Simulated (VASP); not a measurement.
# GaP in VASP: a series of runs

Runs on GaP. Level: PBE. Tasks: single point.

Program: VASP 6.6.1. These are calculated values, not measurements. Logs are shortened: lines on timing, memory, paths and dates and some standing lists are left out, and cuts for length are marked.

### Step 1. The cell of the first run

The cell holds a slab with vacuum, 2 atoms: a = 3.702 Å, b = 3.702 Å, c = 28.000 Å, α = 90.00°, β = 90.00°, γ = 120.00°.

### Step 2. Single point, PBE

INCAR

```
PREC = Accurate
ENCUT = 400
EDIFF = 1E-6
ISMEAR = 0
SIGMA = 0.02
LREAL = F
LASPH = T
NELM = 120
ALGO = Normal
ISIF = 2
LWAVE = F
LCHARG = F
LDIPOL = T
IDIPOL = 3
DIPOL = 0.5 0.5 0.500
GGA = PE
NBANDS = 16
GGA_COMPAT = F
NELMDL = -8
```

KPOINTS

```
regular mesh
0
Gamma
  9 9 1
```

POSCAR

```
GaP
1.0
    3.7020000000      0.0000000000      0.0000000000
   -1.8510000000      3.2060260448      0.0000000000
    0.0000000000      0.0000000000     28.0000000000
Ga P
1 1
Direct
    0.3333333333      0.6666666667      0.5025535714
    0.6666666667      0.3333333333      0.4974464286
```

Potentials or basis: VASP PAW PBE potentials, release 64 (Ga_d, P).

On the command line:

```console
$ cat potpaw_PBE.64/Ga_d/POTCAR potpaw_PBE.64/P/POTCAR > POTCAR
$ mpirun -np 1 vasp_std > vasp.out
```

OUTCAR:

```text
PREC = Accurate
   ENCUT = 400
   EDIFF = 1E-6
   ISMEAR = 0
   LREAL = F
   LASPH = T
   NELM = 120
   ISIF = 2
   GGA = PE
   NELMDL = -8

 ion  position               nearest neighbor table
   1  0.333  0.667  0.503-   2 2.14   2 2.14   2 2.14
   2  0.667  0.333  0.497-   1 2.14   1 2.14   1 2.14

  LATTYP: Found a hexagonal cell.
 ALAT       =     3.7020000000
 C/A-ratio  =     7.5634792004

  Lattice vectors:

 A1 = (   3.7020000000,   0.0000000000,   0.0000000000)
 A2 = (  -1.8510000000,   3.2060260448,   0.0000000000)
 A3 = (   0.0000000000,   0.0000000000,  28.0000000000)

Analysis of symmetry for initial positions (statically):
=====================================================================
 Subroutine PRICEL returns:
 Original cell was already a primitive cell.

 Routine SETGRP: Setting up the symmetry group for a
 hexagonal supercell.

 Subroutine GETGRP returns: Found  6 space group operations
 (whereof  6 operations were pure point group operations)
 out of a pool of 24 trial point group operations.

The static configuration has the point symmetry C_3v.

Analysis of symmetry for dynamics (positions and initial velocities):
=====================================================================
 Subroutine PRICEL returns:
 Original cell was already a primitive cell.

 Routine SETGRP: Setting up the symmetry group for a
 hexagonal supercell.

 Subroutine GETGRP returns: Found  6 space group operations
 (whereof  6 operations were pure point group operations)
 out of a pool of 24 trial point group operations.

The dynamic configuration has the point symmetry C_3v.

 Subroutine INISYM returns: Found  6 space group operations
 (whereof  6 operations are pure point group operations),
 and found     1 'primitive' translations

----------------------------------------------------------------------------------------

                                     Primitive cell

  volume of cell :     332.3238

  direct lattice vectors                    reciprocal lattice vectors
     3.702000000  0.000000000  0.000000000     0.270124257  0.155956313  0.000000000
    -1.851000000  3.206026045  0.000000000     0.000000000  0.311912625  0.000000000
     0.000000000  0.000000000 28.000000000     0.000000000  0.000000000  0.035714286

  length of vectors
     3.702000000  3.702000000 28.000000000     0.311912625  0.311912625  0.035714286

  position of ions in fractional coordinates (direct lattice)
     0.333333333  0.666666667  0.502553571
     0.666666667  0.333333333  0.497446429

  ion indices of the primitive-cell ions
   primitive index   ion index
                 1           1
                 2           2

----------------------------------------------------------------------------------------

 KPOINTS: regular mesh

Automatic generation of k-mesh.
 Grid dimensions read from file:
 generate k-points for:    9    9    1

 Generating k-lattice:

  Cartesian coordinates                     Fractional coordinates (reciprocal lattice)
     0.030013806  0.017328479  0.000000000     0.111111111  0.000000000  0.000000000
     0.000000000  0.034656958  0.000000000     0.000000000  0.111111111  0.000000000
     0.000000000  0.000000000  0.035714286     0.000000000  0.000000000  1.000000000

  Length of vectors
     0.034656958  0.034656958  0.035714286

  Shift w.r.t. Gamma in fractional coordinates (k-lattice)
     0.000000000  0.000000000  0.000000000

 Subroutine IBZKPT returns following result:
 ===========================================

 Found     12 irreducible k-points:

 Following reciprocal coordinates:
            Coordinates               Weight
  0.000000  0.000000  0.000000      1.000000
  0.111111  0.000000  0.000000      6.000000
  0.222222  0.000000  0.000000      6.000000
  0.333333  0.000000  0.000000      6.000000
  0.444444  0.000000  0.000000      6.000000
  0.111111  0.111111  0.000000      6.000000
  0.222222  0.111111  0.000000     12.000000
  0.333333  0.111111  0.000000     12.000000
  0.444444  0.111111  0.000000      6.000000
  0.222222  0.222222  0.000000      6.000000
  0.333333  0.222222  0.000000     12.000000
  0.333333  0.333333  0.000000      2.000000
   k-points           NKPTS =     12   k-points in BZ     NKDIM =     12   number of bands    NBANDS=     16
   number of dos      NEDOS =    301   number of ions     NIONS =      2
   total plane-waves  NPLWV = 110592
   dimension x,y,z NGX =    24 NGY =   24 NGZ =  192
   dimension x,y,z NGXF=    48 NGYF=   48 NGZF=  384
   ions per type =               1   1
   NGX,Y,Z   is equivalent  to a cutoff of  10.78, 10.78, 11.40 a.u.
   NGXF,Y,Z  is equivalent  to a cutoff of  21.56, 21.56, 22.80 a.u.
 SYSTEM =  unknown system
   PREC   = accura    normal or accurate (medium, high low for compatibility)
   ISTART =      0    job   : 0-new  1-cont  2-samecut
   ICHARG =      2    charge: 1-file 2-atom 10-const
   ISPIN  =      1    spin polarized calculation?
   LNONCOLLINEAR =      F non collinear calculations
   LSORBIT =      F    spin-orbit coupling
   LASPH  =      T    aspherical Exc in radial PAW
   ENCUT  =  400.0 eV  29.40 Ry    5.42 a.u.   6.04  6.04 45.66*2*pi/ulx,y,z
   NELM   =    120;   NELMIN=  2; NELMDL= -8     # of ELM steps
   EDIFF  = 0.1E-05   stopping-criterion for ELM
   LREAL  =      F    real-space projection
   EDIFFG = 0.1E-04   stopping-criterion for IOM
   NSW    =      0    number of steps for IOM
   IBRION =     -1    ionic relax: 0-MD 1-quasi-New 2-CG
   NFREE  =      0    steps in history (QN), initial steepest desc. (CG)
   ISIF   =      2    stress and relaxation
   ISYM   =      2    0-nonsym 1-usesym 2-fastsym
   POTIM  = 0.5000    time-step for ionic-motion
   TEBEG  =    0.0;   TEEND  =   0.0 temperature during run
   PSTRESS=    0.0 pullay stress
   NELECT =      18.0000    total number of electrons
   NUPDOWN=      -1.0000    fix difference up-down
   EMIN   =  10.00;   EMAX   =-10.00  energy-range for DOS
   EFERMI =   0.00;   METHOD = LEGACY
   ISMEAR =     0;   SIGMA  =   0.02  broadening in eV -4-tet -1-fermi 0-gaus
   EFERMI_NEDOS =   21; number of points for ismear=-14 and -15
   IALGO  =     38    algorithm
   IMIX   =      4    mixing-type and parameters
     AMIX     =   0.40;   BMIX     =  1.00
     AMIX_MAG =   1.60;   BMIX_MAG =  1.00
  volume/ion in A,a.u.               =     166.16      1121.32
  Fermi-wavevector in a.u.,A,eV,Ry     =   0.619410  1.170516  5.220137  0.383669
  Thomas-Fermi vector in A             =   1.678198
   LORBIT       =      0    0 simple, 1 ext, 2 COOP (PROOUT), +10 PAW based schemes
   GGA     = PE    functional components
   LHFCALC =     F    Hartree Fock is set to
   AEXX    =    0.0000 exact exchange contribution
   IVDW    =     0    specifies the selected vdW correction
   LEPSILON=     F    determine dielectric tensor
   LRPA    =     F    only Hartree local field effects (RPA)
 non-spin polarized calculation
 Gauss-broadening in eV      SIGMA  =   0.02
  energy-cutoff  :      400.00
  volume of cell :      332.32
 maximum number of plane-waves:      6114
   NGX = 13   NGY = 13   NGZ = 91

 dipolmoment           0.000000      0.000000      0.000000 electrons x Angstroem

 number of electron      18.0000013 magnetization

 dipolmoment           0.000000      0.000000     -0.021170 electrons x Angstroem

 Free energy of the ion-electron system (eV)
  ---------------------------------------------------
  ext. energy  EPLUGINS =         0.00000000
  ---------------------------------------------------
  free energy    TOTEN  =        -7.94392387 eV

  energy without entropy =       -7.94392387  energy(sigma->0) =       -7.94392387

 E-fermi :  -4.0164     XC(G=0):  -1.6099

 val. band max:       -4.1293877962   @ k =   0.3333   0.3333   0.0000
 cond. band min:      -1.7284861435   @ k =   0.3333   0.3333   0.0000
 fundamental gap:      2.4009016527
 Fermi energy:        -4.0163898191

 k-point     1 :       0.0000    0.0000    0.0000
  band No.  band energies     occupation
      1     -18.9467      2.00000
      2     -18.7690      2.00000
      3     -18.7690      2.00000
      4     -18.6072      2.00000
      5     -18.6072      2.00000
      6     -15.8485      2.00000
[... 8 lines left out ...]
     15       1.1299      0.00000
     16       1.5964      0.00000

 k-point     2 :       0.1111    0.0000    0.0000
  band No.  band energies     occupation
      1     -18.9348      2.00000
      2     -18.7666      2.00000
      3     -18.7582      2.00000
      4     -18.6114      2.00000
      5     -18.6079      2.00000
      6     -15.7124      2.00000
[... 8 lines left out ...]
     15       1.4603      0.00000
     16       1.7584      0.00000

 k-point     3 :       0.2222    0.0000    0.0000
  band No.  band energies     occupation
      1     -18.9161      2.00000
      2     -18.7523      2.00000
      3     -18.7308      2.00000
      4     -18.6220      2.00000
      5     -18.6097      2.00000
      6     -15.3038      2.00000
[... 8 lines left out ...]
     15       2.3767      0.00000
     16       2.5169      0.00000

 k-point     4 :       0.3333    0.0000    0.0000
  band No.  band energies     occupation
      1     -18.9120      2.00000
      2     -18.7245      2.00000
      3     -18.6995      2.00000
      4     -18.6338      2.00000
      5     -18.6112      2.00000
      6     -14.6529      2.00000
[... 8 lines left out ...]
     15       3.2452      0.00000
     16       3.3901      0.00000
[... 96 lines left out ...]
 k-point    10 :       0.2222    0.2222    0.0000
  band No.  band energies     occupation
      1     -18.8918      2.00000
      2     -18.7356      2.00000
      3     -18.6848      2.00000
      4     -18.6349      2.00000
      5     -18.6160      2.00000
      6     -14.2788      2.00000
[... 8 lines left out ...]
     15       3.2521      0.00000
     16       3.4401      0.00000

 k-point    11 :       0.3333    0.2222    0.0000
  band No.  band energies     occupation
      1     -18.8841      2.00000
      2     -18.7187      2.00000
      3     -18.6825      2.00000
      4     -18.6377      2.00000
      5     -18.6198      2.00000
      6     -13.6487      2.00000
[... 8 lines left out ...]
     15       4.3908      0.00000
     16       4.5870      0.00000

 k-point    12 :       0.3333    0.3333    0.0000
  band No.  band energies     occupation
      1     -18.8727      2.00000
      2     -18.7164      2.00000
      3     -18.6876      2.00000
      4     -18.6360      2.00000
      5     -18.6243      2.00000
      6     -13.3705      2.00000
[... 8 lines left out ...]
     15       5.0175      0.00000
     16       5.3648      0.00000

------------------------ aborting loop because EDIFF is reached ----------------------------------------

 vacuum level on the upper side and lower side of the slab       (xc-potential included)        -0.164         0.151

  FORCE on cell =-STRESS in cart. coord.  units (eV):
  Direction    XX          YY          ZZ          XY          YZ          ZX
  --------------------------------------------------------------------------------------
  -------------------------------------------------------------------------------------
  Total        5.6455554      5.6455554     -0.0196791      0.0000000      0.0000000      0.0000000
  in kB       27.2179720     27.2179720     -0.0948753      0.0000000      0.0000000      0.0000000
  external PRESSURE =      18.1136896 kB  Pullay stress =       0.0000000 kB

 VOLUME and BASIS-vectors are now :
 -----------------------------------------------------------------------------
  energy-cutoff  :      400.00
  volume of cell :      332.32
      direct lattice vectors                 reciprocal lattice vectors
     3.702000000  0.000000000  0.000000000     0.270124257  0.155956313  0.000000000
    -1.851000000  3.206026045  0.000000000     0.000000000  0.311912625  0.000000000
     0.000000000  0.000000000 28.000000000     0.000000000  0.000000000  0.035714286

 POSITION                                       TOTAL-FORCE (eV/Angst)
 -----------------------------------------------------------------------------------
     -0.00000      2.13735     14.07150         0.000000      0.000000      0.256619
      1.85100      1.06868     13.92850        -0.000000      0.000000     -0.256619
 -----------------------------------------------------------------------------------
    total drift:                                0.000001     -0.000002      0.000200

  FREE ENERGIE OF THE ION-ELECTRON SYSTEM (eV)
  ---------------------------------------------------
  free  energy   TOTEN  =        -7.9439238674 eV

  energy  without entropy=       -7.9439238674  energy(sigma->0) =       -7.94392387

 vacuum level on the upper side and lower side of the slab         0.981         1.304
```

Wall time 95 s (1 thread of Intel Xeon (Emerald Rapids), shared host); peak memory 0.33 GiB.

Results:

* Free energy: -7.9439 eV
* Largest force: 0.257 eV/Å
* Band gap on the k mesh: 2.40 eV

Forces on the atoms (eV/Å):
```
Ga   0.000  0.000  0.257
P    0.000  0.000 -0.257
```

### Step 3. Single point, PBE

This run uses another cell than the first one.

INCAR

```
SYSTEM = GaP
PREC = Accurate
ENCUT = 400
EDIFF = 1E-6
ISMEAR = 0
SIGMA = 0.02
LREAL = .False.
LASPH = .True.
NELM = 120
ALGO = Normal
ISIF = 2
LWAVE = .False.
LCHARG = .True.
LDIPOL = .True.
IDIPOL = 3
DIPOL = 0.5 0.5 0.500
GGA = PE
LELF = .True.
LVHAR = .True.
LVACPOTAV = .True.
NBANDS = 16
GGA_COMPAT = .False.
NELMDL = -8
```

KPOINTS

```
Automatic mesh
0
Gamma
  9 9 1
  0 0 0
```

POSCAR

```
GaP
1.0
    4.0030000000      0.0000000000      0.0000000000
   -2.0015000000      3.4666996913      0.0000000000
    0.0000000000      0.0000000000     28.0000000000
Ga P
1 1
Direct
    0.3333333333      0.6666666667      0.5127500000
    0.6666666667      0.3333333333      0.4872500000
```

Potentials or basis: VASP PAW PBE potentials, release 64 (Ga_d, P).

On the command line:

```console
$ cat potpaw_PBE.64/Ga_d/POTCAR potpaw_PBE.64/P/POTCAR > POTCAR
$ mpirun -np 1 vasp_std > vasp.out
```

Wall time 3.1 min (1 thread of Intel Xeon 8481C, shared host); peak memory 0.4 GiB.

Results (log left out):

```
Free energy            : -8.0491 eV
Largest force          : 1.013 eV/Å
Band gap on the k mesh : 1.62 eV
```

Forces on the atoms (eV/Å):
```
Ga   0.000  0.000 -1.013
P    0.000  0.000  1.013
```

Levels at points of the mesh, in eV from the valence-band top:
| k point | band 7 | band 8 | band 9 | band 10 | band 11 | band 12 |
| --- | --- | --- | --- | --- | --- | --- |
| (0.00, 0.00, 0.00) | -2.51 | 0.00 | 0.00 | 1.62 | 3.15 | 4.72 |

### Step 4. Single point, PBE

This run uses another cell than the first one.

INCAR

```
SYSTEM = GaP
PREC = Accurate
ENCUT = 400
EDIFF = 1E-6
ISMEAR = 0
SIGMA = 0.02
LREAL = .FALSE.
LASPH = .TRUE.
NELM = 120
ALGO = Normal
ISIF = 2
LWAVE = .FALSE.
LCHARG = .FALSE.
LDIPOL = .TRUE.
IDIPOL = 3
DIPOL = 0.5 0.5 0.500
GGA = PE
NBANDS = 16
GGA_COMPAT = .FALSE.
NELMDL = -8
```

KPOINTS

```
Automatic mesh
0
G
  9 9 1
  0 0 0
```

POSCAR

```
GaP
1.0
    4.0530000000      0.0000000000      0.0000000000
   -2.0265000000      3.5100009615      0.0000000000
    0.0000000000      0.0000000000     28.0000000000
Ga P
1 1
Direct
    0.3333333333      0.6666666667      0.5025535714
    0.6666666667      0.3333333333      0.4974464286
```

On the command line:

```console
$ cat potpaw_PBE.64/Ga_d/POTCAR potpaw_PBE.64/P/POTCAR > POTCAR
$ mpirun -np 1 vasp_std > vasp.out
```

It took 3.2 min on 1 thread of Intel Xeon (Emerald Rapids), shared host; peak memory 0.39 GiB.

The run converged. Its results:

```
Free energy            : -8.1520 eV
Largest force          : 0.044 eV/Å
Band gap on the k mesh : 0.41 eV (least direct gap 1.30 eV)
```

Forces on the atoms (eV/Å):
```
Ga   0.000  0.000  0.044
P    0.000  0.000 -0.044
```

Levels at points of the mesh, in eV from the valence-band top:
```
           k point  band 5  band 6  band 7  band 8  band 9  band 10  band 11  band 12  band 13  band 14
(0.00, 0.00, 0.00)  -14.67  -10.82   -1.92   -0.89   -0.89     0.41     4.20     4.37     4.37     5.03
```

Caveat: semilocal functionals underestimate gaps, and a narrow one can read as zero.

### Step 5. Single point, PBE

This run uses another cell than the first one.

INCAR

```
SYSTEM = GaP
  PREC = Accurate
  ENCUT = 400
  EDIFF = 1E-6
  ISMEAR = 0
  SIGMA = 0.02
  LREAL = .False.
  LASPH = .True.
  NELM = 120
  ALGO = Normal
  ISIF = 2
  LWAVE = .False.
  LCHARG = .False.
  LDIPOL = .True.
  IDIPOL = 3
  DIPOL = 0.5 0.5 0.500
  GGA = PE
  NBANDS = 16
  GGA_COMPAT = .False.
  NELMDL = -8
```

KPOINTS

```
regular mesh
0
Gamma
  9 9 1
  0 0 0
```

POSCAR

```
GaP
1.0
    3.9530000000      0.0000000000      0.0000000000
   -1.9765000000      3.4233984212      0.0000000000
    0.0000000000      0.0000000000     28.0000000000
Ga P
1 1
Direct
    0.3333333333      0.6666666667      0.5153035714
    0.6666666667      0.3333333333      0.4846964286
```

On the command line:

```console
$ cat potpaw_PBE.64/Ga_d/POTCAR potpaw_PBE.64/P/POTCAR > POTCAR
$ mpirun -np 1 vasp_std > vasp.out
```

It took 96 s on 1 thread of Intel Xeon 8481C, shared host; peak memory 0.4 GiB.

It converged, with:

| Quantity | Value |
| --- | --- |
| Free energy | -7.9170 eV |
| Largest force | 1.590 eV/Å |
| Band gap on the k mesh | 1.13 eV (least direct gap 1.56 eV) |

Forces in eV/Å, atoms in the order of the input:
```
Ga   0.000  0.000 -1.590
P    0.000  0.000  1.590
```

Levels at points of the mesh, in eV from the valence-band top:
```csv
k point,band 6,band 7,band 8,band 9,band 10,band 11,band 12,band 13
"(0.00, 0.00, 0.00)",-10.52,-3.12,0.00,0.00,1.56,2.68,4.18,4.63
```

### Step 6. Single point, PBE

This run uses another cell than the first one.

INCAR

```
SYSTEM = GaP
PREC = Accurate
ENCUT = 400
EDIFF = 1E-6
ISMEAR = 0
SIGMA = 0.02
LREAL = .False.
LASPH = .True.
NELM = 120
ALGO = Normal
ISIF = 2
LWAVE = .False.
LCHARG = .True.
LDIPOL = .True.
IDIPOL = 3
DIPOL = 0.5 0.5 0.500
GGA = PE
LELF = .True.
LVHAR = .True.
LVACPOTAV = .True.
NBANDS = 16
GGA_COMPAT = .False.
NELMDL = -8
```

KPOINTS

```
Automatic mesh
0
Gamma
  9 9 1
  0 0 0
```

POSCAR

```
GaP
1.0
    3.7530000000      0.0000000000      0.0000000000
   -1.8765000000      3.2501933404      0.0000000000
    0.0000000000      0.0000000000     28.0000000000
Ga P
1 1
Direct
    0.3333333333      0.6666666667      0.5025535714
    0.6666666667      0.3333333333      0.4974464286
```

Potentials or basis: VASP PAW PBE potentials, release 64 (Ga_d, P).

On the command line:

```console
$ cat potpaw_PBE.64/Ga_d/POTCAR potpaw_PBE.64/P/POTCAR > POTCAR
$ mpirun -np 1 vasp_std > vasp.out
```

Wall time 65 s (1 thread of Intel Xeon 8481C, shared host); peak memory 0.33 GiB.

It converged, with:

- Free energy: -8.0777 eV
- Largest force: 0.198 eV/Å
- Band gap on the k mesh: 2.39 eV

Forces in eV/Å, atoms in the order of the input:
```
Ga   0.000  0.000  0.198
P    0.000  0.000 -0.198
```

Levels at points of the mesh, in eV from the valence-band top:
| k point | band 6 | band 7 | band 8 | band 9 | band 10 | band 11 | band 12 | band 13 |
| --- | --- | --- | --- | --- | --- | --- | --- | --- |
| (0.00, 0.00, 0.00) | -11.58 | -2.51 | -0.56 | -0.56 | 2.42 | 4.12 | 4.89 | 4.89 |

### Step 7. Overview

```tsv
cell	gap on the mesh (eV)	largest force (eV/Å)
a = 3.702, b = 3.702, c = 28.000 Å, angles 90.0, 90.0, 120.0°, 2 atoms, atomic positions A	2.40	0.26
a = 4.003, b = 4.003, c = 28.000 Å, angles 90.0, 90.0, 120.0°, 2 atoms, atomic positions B	1.62	1.01
a = 4.053, b = 4.053, c = 28.000 Å, angles 90.0, 90.0, 120.0°, 2 atoms, atomic positions A	0.41	0.04
a = 3.953, b = 3.953, c = 28.000 Å, angles 90.0, 90.0, 120.0°, 2 atoms, atomic positions C	1.13	1.59
a = 3.753, b = 3.753, c = 28.000 Å, angles 90.0, 90.0, 120.0°, 2 atoms, atomic positions A	2.39	0.20
```

Alike in all rows: task single point; level PBE; potentials or basis VASP PAW PBE potentials, release 64 (Ga_d, P); no spin polarisation; k mesh 9 × 9 × 1; cutoff (eV) 400; smearing gaussian 0.02 eV.

Caveats: semilocal functionals underestimate gaps, and a narrow one can read as zero (at least some runs).

Absolute energies hang on the potentials; compare differences alone.
